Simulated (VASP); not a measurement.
# FeBiO4 (Cmmm) in VASP: single point with PBE

Aim: the single point of FeBiO4 with PBE.

All numbers are computed with VASP 6.6.1; they aren't measurements. Logs are shortened: lines on timing, memory, paths and dates and some standing lists are left out, and cuts for length are marked.

### Step 1. The cell of the first run

Symmetry: Cmmm, No. 65, orthorhombic system. The conventional cell has a = 6.695 Å, b = 6.791 Å, c = 3.261 Å, α = 90.00°, β = 90.00°, γ = 90.00°. Within 2.4 Å of Fe (site symmetry mmm) lie 6 O at 1.84 to 2.00 Å. Within 2.9 Å of Bi (site symmetry mmm) lie 6 O at 2.22 to 2.23 Å. Within 2.8 Å of O (site symmetry m2m) lie 2 Fe at 2.00 Å and 1 Bi at 2.23 Å and 5 O at 2.32 to 2.72 Å. Within 2.4 Å of O (site symmetry 2mm) lie 1 Fe at 1.84 Å and 2 Bi at 2.22 Å.

### Step 2. Single point, PBE, collinear spin, ferromagnetic start

Input file INCAR:

```
SYSTEM = FeBiO4
  PREC = Accurate
  ENCUT = 520
  EDIFF = 1E-6
  ISMEAR = 0
  SIGMA = 0.1
  LREAL = .FALSE.
  LASPH = .TRUE.
  NELM = 150
  ALGO = Normal
  ISIF = 2
  LWAVE = .FALSE.
  LCHARG = .TRUE.
  ISPIN = 2
  MAGMOM = 2.47 0 0 0 0 0
  LORBIT = 11
  LMAXMIX = 4
  GGA = PE
  LVHAR = .TRUE.
  NBANDS = 36
  KPAR = 4
```

Input file KPOINTS:

```
regular mesh
0
G
  8 8 12
  0 0 0
```

Input file POSCAR:

```
FeBiO4
1.0
    3.3957417844     -3.3476749825      0.0000000000
    3.3957417844      3.3476749825      0.0000000000
    0.0000000000      0.0000000000      3.2607476842
Fe Bi O
1 1 4
Direct
    0.5000000000      0.5000000000      0.5000000000
    0.0000000000      0.0000000000      0.0000000000
    0.3290538017      0.3290538017      0.0000000000
    0.6709461983      0.6709461983      0.0000000000
    0.2253069933      0.7746930067      0.5000000000
    0.7746930067      0.2253069933      0.5000000000
```

Potentials or basis: VASP PAW PBE potentials, release 64 (Fe, Bi_d, O).

The run is started by

```bash
cat potpaw_PBE.64/Fe/POTCAR potpaw_PBE.64/Bi_d/POTCAR potpaw_PBE.64/O/POTCAR > POTCAR
mpirun -np 4 vasp_std > vasp.out
```

OUTCAR:

```text
SYSTEM = FeBiO4
   PREC = Accurate
   ENCUT = 520
   EDIFF = 1E-6
   ISMEAR = 0
   LREAL = .FALSE.
   LASPH = .TRUE.
   NELM = 150
   ISIF = 2
   ISPIN = 2
   LORBIT = 11
   GGA = PE

 ion  position               nearest neighbor table
   1  0.500  0.500  0.500-   5 1.84   6 1.84   3 2.00   4 2.00   3 2.00   4 2.00
   2  0.000  0.000  0.000-   5 2.22   6 2.22   5 2.22   6 2.22   3 2.23   4 2.23
   3  0.329  0.329  0.000-   1 2.00   1 2.00   2 2.23
   4  0.671  0.671  0.000-   1 2.00   1 2.00   2 2.23
   5  0.225  0.775  0.500-   1 1.84   2 2.22   2 2.22
   6  0.775  0.225  0.500-   1 1.84   2 2.22   2 2.22

  LATTYP: Found a base centered orthorhombic cell.
 ALAT       =     6.6953499650
 B/A-ratio  =     1.0143582642
 C/A-ratio  =     0.4870167656

  Lattice vectors:

 A1 = (  -3.3957417844,  -3.3476749825,   0.0000000000)
 A2 = (   3.3957417844,  -3.3476749825,   0.0000000000)
 A3 = (   0.0000000000,   0.0000000000,   3.2607476842)

Analysis of symmetry for initial positions (statically):
=====================================================================
 Subroutine PRICEL returns:
 Original cell was already a primitive cell.

 Routine SETGRP: Setting up the symmetry group for a
 base centered orthorhombic supercell.

 Subroutine GETGRP returns: Found  8 space group operations
 (whereof  8 operations were pure point group operations)
 out of a pool of  8 trial point group operations.

The static configuration has the point symmetry D_2h.

Analysis of symmetry for dynamics (positions and initial velocities):
=====================================================================
 Subroutine PRICEL returns:
 Original cell was already a primitive cell.

 Routine SETGRP: Setting up the symmetry group for a
 base centered orthorhombic supercell.

 Subroutine GETGRP returns: Found  8 space group operations
 (whereof  8 operations were pure point group operations)
 out of a pool of  8 trial point group operations.

The dynamic configuration has the point symmetry D_2h.

Analysis of structural, dynamic, and magnetic symmetry:
=====================================================================
 Subroutine PRICEL returns:
 Original cell was already a primitive cell.

 Routine SETGRP: Setting up the symmetry group for a
 base centered orthorhombic supercell.

 Subroutine GETGRP returns: Found  8 space group operations
 (whereof  8 operations were pure point group operations)
 out of a pool of  8 trial point group operations.

The overall configuration has the point symmetry D_2h.

 Subroutine INISYM returns: Found  8 space group operations
 (whereof  8 operations are pure point group operations),
 and found     1 'primitive' translations

----------------------------------------------------------------------------------------

                                     Primitive cell

  volume of cell :      74.1353

  direct lattice vectors                    reciprocal lattice vectors
     3.395741784 -3.347674983  0.000000000     0.147243233 -0.149357391  0.000000000
     3.395741784  3.347674983  0.000000000     0.147243233  0.149357391  0.000000000
     0.000000000  0.000000000  3.260747684     0.000000000  0.000000000  0.306678129

  length of vectors
     4.768436857  4.768436857  3.260747684     0.209733640  0.209733640  0.306678129

  position of ions in fractional coordinates (direct lattice)
     0.500000000  0.500000000  0.500000000
     0.000000000  0.000000000  0.000000000
     0.329053802  0.329053802  0.000000000
     0.670946198  0.670946198  0.000000000
     0.225306993  0.774693007  0.500000000
     0.774693007  0.225306993  0.500000000

  ion indices of the primitive-cell ions
   primitive index   ion index
                 1           1
                 2           2
                 3           3
                 4           4
                 5           5
                 6           6

----------------------------------------------------------------------------------------

 KPOINTS: regular mesh

Automatic generation of k-mesh.
 Grid dimensions read from file:
 generate k-points for:    8    8   12

 Generating k-lattice:

  Cartesian coordinates                     Fractional coordinates (reciprocal lattice)
     0.018405404 -0.018669674  0.000000000     0.125000000  0.000000000  0.000000000
     0.018405404  0.018669674  0.000000000     0.000000000  0.125000000  0.000000000
     0.000000000  0.000000000  0.025556511     0.000000000  0.000000000  0.083333333

  Length of vectors
     0.026216705  0.026216705  0.025556511

  Shift w.r.t. Gamma in fractional coordinates (k-lattice)
     0.000000000  0.000000000  0.000000000

 Subroutine IBZKPT returns following result:
 ===========================================

 Found    147 irreducible k-points:

 Following reciprocal coordinates:
            Coordinates               Weight
  0.000000  0.000000  0.000000      1.000000
  0.125000  0.000000  0.000000      4.000000
  0.250000  0.000000  0.000000      4.000000
  0.375000  0.000000  0.000000      4.000000
  0.500000  0.000000  0.000000      2.000000
  0.125000  0.125000  0.000000      2.000000
[... 16 lines left out ...]
  0.125000  0.000000  0.083333      8.000000
  0.250000  0.000000  0.083333      8.000000
 [... further k-points ...]
   k-points           NKPTS =    147   k-points in BZ     NKDIM =    147   number of bands    NBANDS=     36
   number of dos      NEDOS =    301   number of ions     NIONS =      6
   total plane-waves  NPLWV =  31104
   dimension x,y,z NGX =    36 NGY =   36 NGZ =   24
   dimension x,y,z NGXF=    72 NGYF=   72 NGZF=   48
   ions per type =               1   1   4
   NGX,Y,Z   is equivalent  to a cutoff of  12.55, 12.55, 12.24 a.u.
   NGXF,Y,Z  is equivalent  to a cutoff of  25.10, 25.10, 24.47 a.u.
 SYSTEM =  FeBiO4
   PREC   = accura    normal or accurate (medium, high low for compatibility)
   ISTART =      0    job   : 0-new  1-cont  2-samecut
   ICHARG =      2    charge: 1-file 2-atom 10-const
   ISPIN  =      2    spin polarized calculation?
   LNONCOLLINEAR =      F non collinear calculations
   LSORBIT =      F    spin-orbit coupling
   LASPH  =      T    aspherical Exc in radial PAW
   ENCUT  =  520.0 eV  38.22 Ry    6.18 a.u.   8.87  8.87  6.06*2*pi/ulx,y,z
   NELM   =    150;   NELMIN=  2; NELMDL= -5     # of ELM steps
   EDIFF  = 0.1E-05   stopping-criterion for ELM
   LREAL  =      F    real-space projection
   EDIFFG = 0.1E-04   stopping-criterion for IOM
   NSW    =      0    number of steps for IOM
   IBRION =     -1    ionic relax: 0-MD 1-quasi-New 2-CG
   NFREE  =      0    steps in history (QN), initial steepest desc. (CG)
   ISIF   =      2    stress and relaxation
   ISYM   =      2    0-nonsym 1-usesym 2-fastsym
   POTIM  = 0.5000    time-step for ionic-motion
   TEBEG  =    0.0;   TEEND  =   0.0 temperature during run
   PSTRESS=    0.0 pullay stress
   NELECT =      47.0000    total number of electrons
   NUPDOWN=      -1.0000    fix difference up-down
   EMIN   =  10.00;   EMAX   =-10.00  energy-range for DOS
   EFERMI =   0.00;   METHOD = LEGACY
   ISMEAR =     0;   SIGMA  =   0.10  broadening in eV -4-tet -1-fermi 0-gaus
   EFERMI_NEDOS =   21; number of points for ismear=-14 and -15
   IALGO  =     38    algorithm
   IMIX   =      4    mixing-type and parameters
     AMIX     =   0.40;   BMIX     =  1.00
     AMIX_MAG =   1.60;   BMIX_MAG =  1.00
  volume/ion in A,a.u.               =      12.36        83.38
  Fermi-wavevector in a.u.,A,eV,Ry     =   1.406368  2.657651 26.910580  1.977872
  Thomas-Fermi vector in A             =   2.528736
   LORBIT       =     11    0 simple, 1 ext, 2 COOP (PROOUT), +10 PAW based schemes
   GGA     = PE    functional components
   LHFCALC =     F    Hartree Fock is set to
   AEXX    =    0.0000 exact exchange contribution
   IVDW    =     0    specifies the selected vdW correction
   LEPSILON=     F    determine dielectric tensor
   LRPA    =     F    only Hartree local field effects (RPA)
 spin polarized calculation
 Gauss-broadening in eV      SIGMA  =   0.10
  energy-cutoff  :      520.00
  volume of cell :       74.14
 maximum number of plane-waves:      2028
   NGX = 17   NGY = 17   NGZ = 13

 number of electron      47.0000004 magnetization       2.8179860

 Free energy of the ion-electron system (eV)
  ---------------------------------------------------
  ext. energy  EPLUGINS =         0.00000000
  ---------------------------------------------------
  free energy    TOTEN  =       -37.76674382 eV

  energy without entropy =      -37.75392676  energy(sigma->0) =      -37.76033529

 E-fermi :   4.6742     XC(G=0): -10.9056

 val. band max:        4.6721290381   @ k =   0.5000   0.2500   0.4167
 cond. band min:       4.6827464175   @ k =   0.3750   0.2500   0.4167
 fundamental gap:      0.0106173794
 Fermi energy:         4.6742250209

 spin component 1

 k-point     1 :       0.0000    0.0000    0.0000
  band No.  band energies     occupation
      1     -18.3664      1.00000
      2     -18.0168      1.00000
      3     -17.9854      1.00000
      4     -17.8934      1.00000
      5     -17.8736      1.00000
      6     -14.8905      1.00000
[... 27 lines left out ...]
     34      16.0581      0.00000
     35      19.2885      0.00000

 k-point     2 :       0.1250    0.0000    0.0000
  band No.  band energies     occupation
      1     -18.3665      1.00000
      2     -18.0176      1.00000
      3     -17.9855      1.00000
      4     -17.8935      1.00000
      5     -17.8731      1.00000
      6     -14.8391      1.00000
[... 27 lines left out ...]
     34      16.0672      0.00000
     35      19.2159      0.00000
[... 796 lines left out ...]
     34      16.0649      0.00000
     35      19.1781      0.00000

 k-point    24 :       0.2500    0.0000    0.0833
  band No.  band energies     occupation
      1     -18.3408      1.00000
      2     -18.0217      1.00000
      3     -18.0141      1.00000
      4     -17.9003      1.00000
      5     -17.8708      1.00000
      6     -14.6441      1.00000
[... 27 lines left out ...]
     34      16.1649      0.00000
     35      18.9668      0.00000

 [... further k-points ...]

 spin component 2

 k-point     1 :       0.0000    0.0000    0.0000
  band No.  band energies     occupation
      1     -18.3587      1.00000
      2     -18.0125      1.00000
      3     -17.9808      1.00000
      4     -17.8903      1.00000
      5     -17.8713      1.00000
      6     -14.7729      1.00000
[... 27 lines left out ...]
     34      16.2159      0.00000
     35      19.7618      0.00000

 k-point     2 :       0.1250    0.0000    0.0000
  band No.  band energies     occupation
      1     -18.3588      1.00000
      2     -18.0133      1.00000
      3     -17.9808      1.00000
      4     -17.8904      1.00000
      5     -17.8708      1.00000
      6     -14.7214      1.00000
[... 27 lines left out ...]
     34      16.2256      0.00000
     35      19.6635      0.00000
[... 796 lines left out ...]
     34      16.2208      0.00000
     35      19.6163      0.00000

 k-point    24 :       0.2500    0.0000    0.0833
  band No.  band energies     occupation
      1     -18.3332      1.00000
      2     -18.0160      1.00000
      3     -18.0100      1.00000
      4     -17.8971      1.00000
      5     -17.8685      1.00000
      6     -14.5255      1.00000
[... 27 lines left out ...]
     34      16.3270      0.00000
     35      19.3367      0.00000

 [... further k-points ...]

 [bands above 35 left out]

------------------------ aborting loop because EDIFF is reached ----------------------------------------

  FORCE on cell =-STRESS in cart. coord.  units (eV):
  Direction    XX          YY          ZZ          XY          YZ          ZX
  --------------------------------------------------------------------------------------
  -------------------------------------------------------------------------------------
  Total       -0.1113335      0.3873063      0.2003245      0.0000000      0.0000000      0.0000000
  in kB       -2.4060876      8.3702806      4.3293180      0.0000000      0.0000000      0.0000000
  external PRESSURE =       3.4311703 kB  Pullay stress =       0.0000000 kB

 VOLUME and BASIS-vectors are now :
 -----------------------------------------------------------------------------
  energy-cutoff  :      520.00
  volume of cell :       74.14
      direct lattice vectors                 reciprocal lattice vectors
     3.395741784 -3.347674983  0.000000000     0.147243233 -0.149357391  0.000000000
     3.395741784  3.347674983  0.000000000     0.147243233  0.149357391  0.000000000
     0.000000000  0.000000000  3.260747684     0.000000000  0.000000000  0.306678129

 POSITION                                       TOTAL-FORCE (eV/Angst)
 -----------------------------------------------------------------------------------
      3.39574      0.00000      1.63037         0.000000      0.000000      0.000000
      0.00000      0.00000      0.00000         0.000000      0.000000      0.000000
      2.23476      0.00000      0.00000        -0.057555      0.000000      0.000000
      4.55672      0.00000      0.00000         0.057555      0.000000      0.000000
      3.39574      1.83917      1.63037         0.000000      0.139950      0.000000
      3.39574     -1.83917      1.63037         0.000000     -0.139950     -0.000000
 -----------------------------------------------------------------------------------
    total drift:                                0.000000      0.000000     -0.000000

  FREE ENERGIE OF THE ION-ELECTRON SYSTEM (eV)
  ---------------------------------------------------
  free  energy   TOTEN  =       -37.7667438214 eV

  energy  without entropy=      -37.7539267629  energy(sigma->0) =      -37.76033529

 total charge

# of ion       s       p       d       tot
------------------------------------------
    1        0.406   0.639   6.000   7.044
    2        1.515   0.977  10.113  12.605
    3        1.583   3.341   0.000   4.924
    4        1.583   3.341   0.000   4.924
    5        1.586   3.400   0.000   4.986
    6        1.586   3.400   0.000   4.986
--------------------------------------------------
tot          8.259  15.098  16.113  39.470

 magnetization (x)

# of ion       s       p       d       tot
------------------------------------------
    1        0.018   0.019   2.380   2.417
    2       -0.008   0.015   0.005   0.012
    3        0.008   0.046   0.000   0.054
    4        0.008   0.046   0.000   0.054
    5        0.004   0.069   0.000   0.073
    6        0.004   0.069   0.000   0.073
--------------------------------------------------
tot          0.035   0.264   2.385   2.684
```

Run time: 4 min. Hardware: 4 MPI ranks of Intel Xeon Platinum 8259CL at 2.50GHz (Skylake/Cascade Lake), shared host; peak memory 0.62 GiB.

What came out:

| Property | Result |
| --- | --- |
| Free energy | -37.7667 eV |
| Pressure | 0.3 GPa |
| Largest force | 0.140 eV/Å |
| Net moment | 2.82 μB per cell |
| Site moments | Fe +2.42; Bi +0.01; O +0.05, +0.07 (each value once) μB |
| Valence electrons inside the program's atomic spheres | Fe 7.04; Bi 12.61; O 4.92, 4.99 (each value once) |

Forces on the atoms (eV/Å):
```
Fe   0.000  0.000  0.000
Bi   0.000  0.000  0.000
O   -0.058  0.000  0.000
O    0.058  0.000  0.000
O    0.000  0.140  0.000
O    0.000 -0.140  0.000
```

Levels at points of the mesh, in eV from the Fermi level:
Spin up:
```tsv
k point	band 23	band 24	band 25	band 26	band 27	band 28
(0.00, 0.00, 0.00)	-1.40	-0.88	-0.86	1.06	1.27	4.43
(0.50, 0.00, 0.00)	-1.36	-1.27	0.61	0.70	1.18	4.30
(0.50, 0.50, 0.00)	-1.42	-1.38	-0.77	1.23	2.08	5.10
(0.00, 0.00, 0.50)	-1.44	-0.89	-0.54	-0.34	0.58	5.74
(0.50, 0.00, 0.50)	-1.36	-1.08	-0.33	1.54	1.63	4.86
(0.50, 0.50, 0.50)	-1.20	-1.16	-0.55	-0.25	0.67	4.82
```
Spin down:
```
           k point  band 18  band 19  band 20  band 21  band 22  band 23  band 24  band 25  band 26  band 27
(0.00, 0.00, 0.00)    -2.16    -2.14    -1.35    -1.34    -0.58     0.35     0.56     0.83     2.32     2.73
(0.50, 0.00, 0.00)    -2.38    -1.82    -1.19    -1.16    -0.08     0.18     0.69     0.71     2.02     2.65
(0.50, 0.50, 0.00)    -2.77    -2.68    -2.24    -2.16    -1.04     0.02     0.58     1.16     2.71     3.02
(0.00, 0.00, 0.50)    -3.19    -2.34    -1.90    -1.81    -0.37     0.69     0.75     0.97     1.05     1.32
(0.50, 0.00, 0.50)    -2.91    -1.83    -1.71    -1.40    -0.31     0.16     0.67     1.32     2.39     2.71
(0.50, 0.50, 0.50)    -2.53    -1.65    -1.45    -1.09    -0.29    -0.12     0.51     0.66     1.29     1.79
```

Caveat: spin-orbit coupling is left out, which moves the levels of the heavy elements; a cell with one magnetic atom can't hold antiferromagnetic order, which such compounds often take; semilocal functionals often make such compounds metallic where correlation or magnetic order opens a gap, which also shifts bond lengths. With open d or f shells a metallic result of PBE can be an artefact of self-interaction; +U or a hybrid may open a gap.
